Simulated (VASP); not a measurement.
# LiMgBN2 (I-4m2) in VASP: a series of runs

LiMgBN2 is run at these levels: r2SCAN; tasks: single point.

Everything below comes from runs of VASP 6.6.1. Logs are shortened: lines on timing, memory, paths and dates and some standing lists are left out, and cuts for length are marked.

## (1) The cell of the first run

The structure is tetragonal, space group I-4m2 (No. 119). Conventional cell: a = 3.693 Å, b = 3.693 Å, c = 8.676 Å, α = 90.00°, β = 90.00°, γ = 90.00°. Within 2.7 Å of Li (site symmetry -4m2) lie 4 N at 2.04 Å and 4 Mg at 2.61 Å. Within 2.7 Å of Mg (site symmetry -4m2) lie 4 N at 2.04 Å and 4 Li at 2.61 Å. B (site symmetry -4m2) has 2 N at 1.31 Å within 1.8 Å. Within 1.8 Å of N (site symmetry 2mm) lie 1 B at 1.31 Å.

## (2) Single point, r2SCAN (11.83 Å³/atom)

POSCAR reads:

```
LiMgBN2
1.0
   -1.8466208334      1.8466208334      4.3381174531
    1.8466208334     -1.8466208334      4.3381174531
    1.8466208334      1.8466208334     -4.3381174531
Li Mg B N
1 1 1 2
Direct
    0.2500000000      0.7500000000      0.5000000000
    0.7500000000      0.2500000000      0.5000000000
    0.5000000000      0.5000000000      0.0000000000
    0.6508939408      0.6508939408      0.0000000000
    0.3491060592      0.3491060592      0.0000000000
```

INCAR.step1 reads:

```
SYSTEM = LiMgBN2
PREC = Accurate ; ENCUT = 520
ISMEAR = 0 ; SIGMA = 0.01
LREAL = .FALSE. ; LASPH = .TRUE.
NELM = 80 ; NBANDS = 17
GGA = PE ; ALGO = Normal
EDIFF = 1E-4 ; LWAVE = .TRUE.
LCHARG = .FALSE.
```

INCAR.step2 reads:

```
SYSTEM = LiMgBN2
PREC = Accurate ; ENCUT = 520
EDIFF = 1E-6 ; ISMEAR = 0
SIGMA = 0.01 ; LREAL = .FALSE.
LASPH = .TRUE. ; NELM = 80
ALGO = Normal ; ISIF = 2
LWAVE = .FALSE. ; LCHARG = .FALSE.
METAGGA = R2SCAN ; LMIXTAU = .TRUE.
NBANDS = 17 ; ISTART = 1
```

KPOINTS reads:

```
regular mesh
0
G
  8 8 8
  0 0 0
```

Potentials or basis: VASP PAW PBE potentials, release 64 (Li_sv, Mg, B, N).

Launch:

```sh
> cat potpaw_PBE.64/Li_sv/POTCAR potpaw_PBE.64/Mg/POTCAR potpaw_PBE.64/B/POTCAR potpaw_PBE.64/N/POTCAR > POTCAR
> cp INCAR.step1 INCAR
> mpirun -np 1 vasp_std > vasp.out
> cp INCAR.step2 INCAR
> mpirun -np 1 vasp_std > vasp.out
```

OUTCAR:

```text
SYSTEM = LiMgBN2
   PREC = Accurate
   ENCUT = 520
   EDIFF = 1E-6
   ISMEAR = 0
   LREAL = .FALSE.
   LASPH = .TRUE.
   NELM = 80
   ISIF = 2
   METAGGA = R2SCAN
   ISTART = 1

 ion  position               nearest neighbor table
   1  0.250  0.750  0.500-   5 2.04   4 2.04   5 2.04   4 2.04   2 2.61   2 2.61   2 2.61   2 2.61

   2  0.750  0.250  0.500-   5 2.04   4 2.04   5 2.04   4 2.04   1 2.61   1 2.61   1 2.61   1 2.61
                             3 2.85   3 2.85   3 2.85   3 2.85
   3  0.500  0.500  0.000-   4 1.31   5 1.31   2 2.85   2 2.85   2 2.85   2 2.85
   4  0.651  0.651  0.000-   3 1.31   2 2.04   1 2.04   1 2.04   2 2.04
   5  0.349  0.349  0.000-   3 1.31   1 2.04   2 2.04   2 2.04   1 2.04

  LATTYP: Found a body centered tetragonal cell.
 ALAT       =     3.6932416668
 C/A-ratio  =     2.3492193820

  Lattice vectors:

 A1 = (  -1.8466208334,   1.8466208334,   4.3381174531)
 A2 = (   1.8466208334,  -1.8466208334,   4.3381174531)
 A3 = (   1.8466208334,   1.8466208334,  -4.3381174531)

Analysis of symmetry for initial positions (statically):
=====================================================================
 Subroutine PRICEL returns:
 Original cell was already a primitive cell.

 Routine SETGRP: Setting up the symmetry group for a
 body centered tetragonal supercell.

 Subroutine GETGRP returns: Found  8 space group operations
 (whereof  8 operations were pure point group operations)
 out of a pool of 16 trial point group operations.

The static configuration has the point symmetry D_2d.

Analysis of symmetry for dynamics (positions and initial velocities):
=====================================================================
 Subroutine PRICEL returns:
 Original cell was already a primitive cell.

 Routine SETGRP: Setting up the symmetry group for a
 body centered tetragonal supercell.

 Subroutine GETGRP returns: Found  8 space group operations
 (whereof  8 operations were pure point group operations)
 out of a pool of 16 trial point group operations.

The dynamic configuration has the point symmetry D_2d.

 Subroutine INISYM returns: Found  8 space group operations
 (whereof  8 operations are pure point group operations),
 and found     1 'primitive' translations

----------------------------------------------------------------------------------------

                                     Primitive cell

  volume of cell :      59.1721

  direct lattice vectors                    reciprocal lattice vectors
    -1.846620833  1.846620833  4.338117453     0.000000000  0.270764843  0.115257368
     1.846620833 -1.846620833  4.338117453     0.270764843  0.000000000  0.115257368
     1.846620833  1.846620833 -4.338117453     0.270764843  0.270764843  0.000000000

  length of vectors
     5.063524468  5.063524468  5.063524468     0.294275145  0.294275145  0.382919313

  position of ions in fractional coordinates (direct lattice)
     0.250000000  0.750000000  0.500000000
     0.750000000  0.250000000  0.500000000
     0.500000000  0.500000000  0.000000000
     0.650893941  0.650893941  0.000000000
     0.349106059  0.349106059  0.000000000

  ion indices of the primitive-cell ions
   primitive index   ion index
                 1           1
                 2           2
                 3           3
                 4           4
                 5           5

----------------------------------------------------------------------------------------

 KPOINTS: regular mesh

Automatic generation of k-mesh.
 Grid dimensions read from file:
 generate k-points for:    8    8    8

 Generating k-lattice:

  Cartesian coordinates                     Fractional coordinates (reciprocal lattice)
     0.000000000  0.033845605  0.014407171     0.125000000 -0.000000000  0.000000000
     0.033845605  0.000000000  0.014407171    -0.000000000  0.125000000  0.000000000
     0.033845605  0.033845605  0.000000000     0.000000000  0.000000000  0.125000000

  Length of vectors
     0.036784393  0.036784393  0.047864914

  Shift w.r.t. Gamma in fractional coordinates (k-lattice)
     0.000000000  0.000000000  0.000000000

 Subroutine IBZKPT returns following result:
 ===========================================

 Found     59 irreducible k-points:

 Following reciprocal coordinates:
            Coordinates               Weight
  0.000000  0.000000  0.000000      1.000000
  0.125000  0.000000  0.000000      8.000000
  0.250000  0.000000  0.000000      8.000000
  0.375000  0.000000  0.000000      8.000000
  0.500000  0.000000  0.000000      4.000000
  0.125000  0.125000  0.000000      8.000000
[... 16 lines left out ...]
  0.250000  0.125000  0.125000     16.000000
  0.375000  0.125000  0.125000      8.000000
 [... further k-points ...]
   k-points           NKPTS =     59   k-points in BZ     NKDIM =     59   number of bands    NBANDS=     17
   number of dos      NEDOS =    301   number of ions     NIONS =      5
   total plane-waves  NPLWV =  64000
   dimension x,y,z NGX =    40 NGY =   40 NGZ =   40
   dimension x,y,z NGXF=    80 NGYF=   80 NGZF=   80
   ions per type =               1   1   1   2
   NGX,Y,Z   is equivalent  to a cutoff of  13.13, 13.13, 13.13 a.u.
   NGXF,Y,Z  is equivalent  to a cutoff of  26.27, 26.27, 26.27 a.u.
 SYSTEM =  LiMgBN2
   PREC   = accura    normal or accurate (medium, high low for compatibility)
   ISTART =      1    job   : 0-new  1-cont  2-samecut
   ICHARG =      0    charge: 1-file 2-atom 10-const
   ISPIN  =      1    spin polarized calculation?
   LNONCOLLINEAR =      F non collinear calculations
   LSORBIT =      F    spin-orbit coupling
   LASPH  =      T    aspherical Exc in radial PAW
   ENCUT  =  520.0 eV  38.22 Ry    6.18 a.u.   9.41  9.41  9.41*2*pi/ulx,y,z
   NELM   =     80;   NELMIN=  2; NELMDL=  0     # of ELM steps
   EDIFF  = 0.1E-05   stopping-criterion for ELM
   LREAL  =      F    real-space projection
   EDIFFG = 0.1E-04   stopping-criterion for IOM
   NSW    =      0    number of steps for IOM
   IBRION =     -1    ionic relax: 0-MD 1-quasi-New 2-CG
   NFREE  =      0    steps in history (QN), initial steepest desc. (CG)
   ISIF   =      2    stress and relaxation
   ISYM   =      2    0-nonsym 1-usesym 2-fastsym
   POTIM  = 0.5000    time-step for ionic-motion
   TEBEG  =    0.0;   TEEND  =   0.0 temperature during run
   PSTRESS=    0.0 pullay stress
   NELECT =      18.0000    total number of electrons
   NUPDOWN=      -1.0000    fix difference up-down
   EMIN   =  10.00;   EMAX   =-10.00  energy-range for DOS
   EFERMI =   0.00;   METHOD = LEGACY
   ISMEAR =     0;   SIGMA  =   0.01  broadening in eV -4-tet -1-fermi 0-gaus
   EFERMI_NEDOS =   21; number of points for ismear=-14 and -15
   IALGO  =     38    algorithm
   IMIX   =      4    mixing-type and parameters
     AMIX     =   0.40;   BMIX     =  1.00
     AMIX_MAG =   1.60;   BMIX_MAG =  1.00
  volume/ion in A,a.u.               =      11.83        79.86
  Fermi-wavevector in a.u.,A,eV,Ry     =   1.101015  2.080618 16.493459  1.212235
  Thomas-Fermi vector in A             =   2.237436
   LORBIT       =      0    0 simple, 1 ext, 2 COOP (PROOUT), +10 PAW based schemes
   METAGGA = R2SCAN    functional components
   LHFCALC =     F    Hartree Fock is set to
   AEXX    =    0.0000 exact exchange contribution
   IVDW    =     0    specifies the selected vdW correction
   LEPSILON=     F    determine dielectric tensor
   LRPA    =     F    only Hartree local field effects (RPA)
 non-spin polarized calculation
 Gauss-broadening in eV      SIGMA  =   0.01
  energy-cutoff  :      520.00
  volume of cell :       59.17
 maximum number of plane-waves:      1629
 NGX is ok and might be reduce to    40

 number of electron      17.9999998 magnetization

 Free energy of the ion-electron system (eV)
  ---------------------------------------------------
  ext. energy  EPLUGINS =         0.00000000
  ---------------------------------------------------
  free energy    TOTEN  =       -37.66219189 eV

  energy without entropy =      -37.66219189  energy(sigma->0) =      -37.66219189

 E-fermi :   1.2964     XC(G=0):  -9.4166

 val. band max:        1.0733206611   @ k =   0.5000   0.5000   0.5000
 cond. band min:       4.2189586962   @ k =   0.0000   0.0000   0.0000
 fundamental gap:      3.1456380351
 Fermi energy:         1.2964298403

 k-point     1 :       0.0000    0.0000    0.0000
  band No.  band energies     occupation
      1     -43.6500      2.00000
      2     -14.4551      2.00000
      3     -13.3406      2.00000
      4      -3.9692      2.00000
      5      -1.6381      2.00000
      6      -1.2279      2.00000
[... 9 lines left out ...]
     16      15.1451      0.00000
     17      15.1451      0.00000

 k-point     2 :       0.1250    0.0000    0.0000
  band No.  band energies     occupation
      1     -43.6498      2.00000
      2     -14.4102      2.00000
      3     -13.3598      2.00000
      4      -3.9302      2.00000
      5      -1.9133      2.00000
      6      -1.4518      2.00000
[... 9 lines left out ...]
     16      14.6609      0.00000
     17      14.8113      0.00000

 k-point     3 :       0.2500    0.0000    0.0000
  band No.  band energies     occupation
      1     -43.6492      2.00000
      2     -14.2929      2.00000
      3     -13.4135      2.00000
      4      -3.8511      2.00000
      5      -2.5906      2.00000
      6      -1.6564      2.00000
[... 9 lines left out ...]
     16      13.6722      0.00000
     17      14.2475      0.00000

 k-point     4 :       0.3750    0.0000    0.0000
  band No.  band energies     occupation
      1     -43.6486      2.00000
      2     -14.1555      2.00000
      3     -13.4844      2.00000
      4      -3.8143      2.00000
      5      -3.1392      2.00000
      6      -1.7472      2.00000
[... 9 lines left out ...]
     16      12.8957      0.00000
     17      15.0070      0.00000
[... 343 lines left out ...]
      1     -43.6485      2.00000
      2     -14.1852      2.00000
      3     -13.4219      2.00000
      4      -3.7360      2.00000
      5      -2.6786      2.00000
      6      -1.9963      2.00000
[... 9 lines left out ...]
     16      13.1502      0.00000
     17      14.6573      0.00000

 k-point    23 :       0.2500    0.1250    0.1250
  band No.  band energies     occupation
      1     -43.6479      2.00000
      2     -14.0727      2.00000
      3     -13.4657      2.00000
      4      -3.6160      2.00000
      5      -3.0476      2.00000
      6      -2.1767      2.00000
[... 9 lines left out ...]
     16      13.1497      0.00000
     17      15.0123      0.00000

 k-point    24 :       0.3750    0.1250    0.1250
  band No.  band energies     occupation
      1     -43.6477      2.00000
      2     -14.0200      2.00000
      3     -13.4891      2.00000
      4      -3.5725      2.00000
      5      -3.2115      2.00000
      6      -2.1993      2.00000
[... 9 lines left out ...]
     16      13.2200      0.00000
     17      15.1280      0.00000

 [... further k-points ...]
[... 5 lines left out ...]
  --------------------------------------------------------------------------------------
  -------------------------------------------------------------------------------------
  Total        1.6406849      1.6406849      5.0941534      0.0000000     -0.0000000     -0.0000000
  in kB       44.4241369     44.4241369    137.9322568      0.0000000     -0.0000000     -0.0000000
  external PRESSURE =      75.5935102 kB  Pullay stress =       0.0000000 kB

 VOLUME and BASIS-vectors are now :
 -----------------------------------------------------------------------------
  energy-cutoff  :      520.00
  volume of cell :       59.17
      direct lattice vectors                 reciprocal lattice vectors
    -1.846620833  1.846620833  4.338117453     0.000000000  0.270764843  0.115257368
     1.846620833 -1.846620833  4.338117453     0.270764843  0.000000000  0.115257368
     1.846620833  1.846620833 -4.338117453     0.270764843  0.270764843  0.000000000

 POSITION                                       TOTAL-FORCE (eV/Angst)
 -----------------------------------------------------------------------------------
      1.84662      0.00000      2.16906         0.000000     -0.000000     -0.000000
      0.00000      1.84662      2.16906         0.000000     -0.000000     -0.000000
      0.00000      0.00000      4.33812         0.000000     -0.000000     -0.000000
      0.00000      0.00000      5.64731        -0.000000      0.000000      1.142978
      0.00000      0.00000      3.02893        -0.000000      0.000000     -1.142978
 -----------------------------------------------------------------------------------
    total drift:                                0.000002     -0.000002     -0.000000

  FREE ENERGIE OF THE ION-ELECTRON SYSTEM (eV)
  ---------------------------------------------------
  free  energy   TOTEN  =       -37.6621918890 eV

  energy  without entropy=      -37.6621918890  energy(sigma->0) =      -37.66219189
```

Run time: 2.8 min. Hardware: 1 thread of Intel Xeon 6975P-C (Granite Rapids), shared host; peak memory 0.3 GiB.

What came out:

| Property | Result |
| --- | --- |
| Free energy | -37.6622 eV |
| Largest force | 1.143 eV/Å |
| Band gap on the k mesh | 3.15 eV (least direct gap 3.97 eV) |

Forces on the atoms (eV/Å):
```
Li   0.000  0.000  0.000
Mg   0.000  0.000  0.000
B    0.000  0.000  0.000
N    0.000  0.000  1.143
N    0.000  0.000 -1.143
```

Caveat: the cutoff is under 1.25 times the usual one of these potentials, so pressure, stress and relaxed cells hold a basis-set (Pulay) error; the PAW data sets were made with another functional, which shifts forces and pressure a little. A k mesh can miss the band edges.

## (3) Single point, r2SCAN (12.21 Å³/atom)

This run uses another cell than the first one, of 12.21 Å³/atom.

Changes to POSCAR since step 2:

```diff
@@ -2,5 +2,5 @@
 1.0
-   -1.8466208334      1.8466208334      4.3381174531
-    1.8466208334     -1.8466208334      4.3381174531
-    1.8466208334      1.8466208334     -4.3381174531
+   -1.8660603760      1.8660603760      4.3837852034
+    1.8660603760     -1.8660603760      4.3837852034
+    1.8660603760      1.8660603760     -4.3837852034
 Li Mg B N
```

INCAR.step1 reads:

```
PREC     = Accurate       # precision mode
ENCUT    = 520            # plane-wave cutoff, eV
ISMEAR   = 0              # smearing method
SIGMA    = 0.01           # smearing width, eV
LREAL    = F              # projectors in reciprocal space
LASPH    = T              # aspherical terms in the spheres
NELM     = 100            # most SCF steps
NBANDS   = 17             # bands
GGA      = PE             # functional
ALGO     = Normal         # electronic algorithm
EDIFF    = 1E-4           # SCF threshold, eV
LWAVE    = T              # write WAVECAR
LCHARG   = F              # write CHGCAR
```

INCAR.step2 reads:

```
PREC     = Accurate       # precision mode
ENCUT    = 520            # plane-wave cutoff, eV
EDIFF    = 1E-7           # SCF threshold, eV
ISMEAR   = 0              # smearing method
SIGMA    = 0.01           # smearing width, eV
LREAL    = F              # projectors in reciprocal space
LASPH    = T              # aspherical terms in the spheres
NELM     = 100            # most SCF steps
ALGO     = Normal         # electronic algorithm
ISIF     = 2              # what is computed and relaxed
LWAVE    = F              # write WAVECAR
LCHARG   = T              # write CHGCAR
METAGGA  = R2SCAN         # meta-GGA
LMIXTAU  = T            
LELF     = T              # ELF
LVHAR    = T            
NBANDS   = 17             # bands
ISTART   = 1
```

KPOINTS reads:

```
Automatic mesh
0
Gamma
  8 8 8
```

Potentials or basis: VASP PAW PBE potentials, release 64 (Li_sv, Mg, B, N).

Launch:

```sh
> cat potpaw_PBE.64/Li_sv/POTCAR potpaw_PBE.64/Mg/POTCAR potpaw_PBE.64/B/POTCAR potpaw_PBE.64/N/POTCAR > POTCAR
> cp INCAR.step1 INCAR
> mpirun -np 1 vasp_std > vasp.out
> cp INCAR.step2 INCAR
> mpirun -np 1 vasp_std > vasp.out
```

Run time: 3.4 min. Hardware: 1 thread of Intel Xeon 6975P-C (Granite Rapids), shared host; peak memory 0.3 GiB.

The run converged. Its results:

| Quantity | Value |
| --- | --- |
| Free energy | -37.7284 eV |
| Largest force | 0.557 eV/Å |
| Band gap on the k mesh | 3.06 eV (least direct gap 3.93 eV) |

Forces in eV/Å, atoms in the order of the input:
```
Li   0.000  0.000  0.000
Mg   0.000  0.000  0.000
B    0.000  0.000  0.000
N    0.000  0.000  0.557
N    0.000  0.000 -0.557
```

Levels at points of the mesh, in eV from the valence-band top:
| k point | band 7 | band 8 | band 9 | band 10 | band 11 | band 12 |
| --- | --- | --- | --- | --- | --- | --- |
| (0.00, 0.00, 0.00) | -2.24 | -1.43 | -1.43 | 3.06 | 6.70 | 8.93 |
| (0.50, 0.00, 0.00) | -2.51 | -1.17 | -0.65 | 5.96 | 6.46 | 8.13 |
| (0.50, 0.50, 0.00) | -3.18 | -1.99 | -0.50 | 5.44 | 6.45 | 7.55 |
| (0.50, 0.50, 0.50) | -3.09 | 0.00 | 0.00 | 3.93 | 7.39 | 7.55 |

Caveat: the cutoff is under 1.25 times the usual one of these potentials, so pressure, stress and relaxed cells hold a basis-set (Pulay) error; the PAW data sets were made with another functional, which shifts forces and pressure a little. A k mesh can miss the band edges.
